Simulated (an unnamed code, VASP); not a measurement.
## MgSi3N2 in VASP and in the unnamed code

The input INCAR:

```
PREC     = Accurate       # precision mode
ENCUT    = 600            # plane-wave cutoff, eV
EDIFF    = 1E-7           # SCF threshold, eV
ISMEAR   = 0              # smearing method
SIGMA    = 0.1            # smearing width, eV
LREAL    = F              # projectors in reciprocal space
LASPH    = T              # aspherical terms in the spheres
NELM     = 60             # most SCF steps
ALGO     = Normal         # electronic algorithm
ISIF     = 3              # what is computed and relaxed
LWAVE    = F              # write WAVECAR
LCHARG   = F              # write CHGCAR
GGA      = PE             # functional
IBRION   = 2              # ionic algorithm
NSW      = 90             # ionic steps
EDIFFG   = -0.04          # ionic threshold
```

File KPOINTS:

```
Automatic mesh
0
Gamma
  6 6 6
```

POSCAR

```
MgSi3N2
1.0
    5.0268837100      0.0000000000      0.0000000000
   -2.5134418500      4.3534089900      0.0000000000
    0.0000000000      0.0000000000      3.5307300600
Mg Si N
1 3 2
Direct
    0.0000000000      0.0000000000      0.8888130200
    0.5000000000      0.5000000000      0.4595159900
    0.5000000000      0.0000000000      0.4595159900
    0.0000000000      0.5000000000      0.4595159900
    0.6666666700      0.3333333300      0.9631379800
    0.3333333300      0.6666666700      0.9631379800
```

Input for the unnamed code:

```yaml
crystal:
  lattice:
    - [5.02688371, 0.0, 0.0]
    - [-2.51344185, 4.35340899, 0.0]
    - [0.0, 0.0, 3.53073006]
  atoms:
    - { symbol: Mg, position: [0.0, 0.0, 0.88881302] }
    - { symbol: Si, position: [0.5, 0.5, 0.45951599] }
    - { symbol: Si, position: [0.5, 0.0, 0.45951599] }
    - { symbol: Si, position: [0.0, 0.5, 0.45951599] }
    - { symbol: "N", position: [0.66666667, 0.33333333, 0.96313798] }
    - { symbol: "N", position: [0.33333333, 0.66666667, 0.96313798] }
basis:
  ecutwfc: 420
kpoints:
  mp_grid: { grid: [6, 6, 6] }
hamiltonian:
  xc: pbe
scf:
  occupations: { method: gaussian, width: 0.1 }
  lower_state_search: "off"
output:
  forces: true
  stress: true
  eigenvalues: true
relax:
  adjacent_minimum: "off"
  f_tol: 0.04
  max_steps: 70
  cell: { stress_tol: 0.4 }
```

Change from the starting cell: species swapped into the ErCo3Ge2 type (P6mm, No. 183).

Alike in both runs: task relaxation of cell and atoms; functional PBE; k mesh 6 × 6 × 6; occupations gaussian, width 0.1 eV; no spin polarisation.

|  | VASP | unnamed code |
| --- | --- | --- |
| version | VASP 6.6.1 | unnamed code |
| potentials or method | VASP PAW PBE potentials, release 64 (Mg, Si, N) | scalar-relativistic, plane waves, PAW |
| plane-wave cutoff (eV) | 600 | 420 |
| valence electrons in the cell | 24 | 32 |

|  | VASP | unnamed code | unnamed code less VASP |
| --- | --- | --- | --- |
| gap on the k mesh at the Fermi level, each at its own relaxed structure (eV) | none | none | - |
| relaxed volume (Å³/atom) | 16.63 | 16.59 | -0.032 |
| relaxed length of the cell vector where the two differ most in proportion (Å) | 4.286 | 4.256 | -0.0292 |

A gap of «none» marks a metal or a gap that the smearing closes. VASP's potentials hold 24 valence electrons a cell and the unnamed code's 32, so a difference there can come from the potentials and not from the codes.

Noted on VASP's run: the volume moved by over 15 %.

Cost of the runs:

- unnamed code: 192 s of wall time on 1 thread of an AMD EPYC (Zen 3), started by `dft run input.yaml --threads 1 --pin off --max-ram 2560MiB --backend cpu --events-out ev --progress --plain --runs-dir out`.

Each run was timed once on a host shared with other jobs, which can slow it. The unnamed code's time covers its whole relaxation, of 21 steps. The unnamed code was a development build. These times show the scale of the cost.
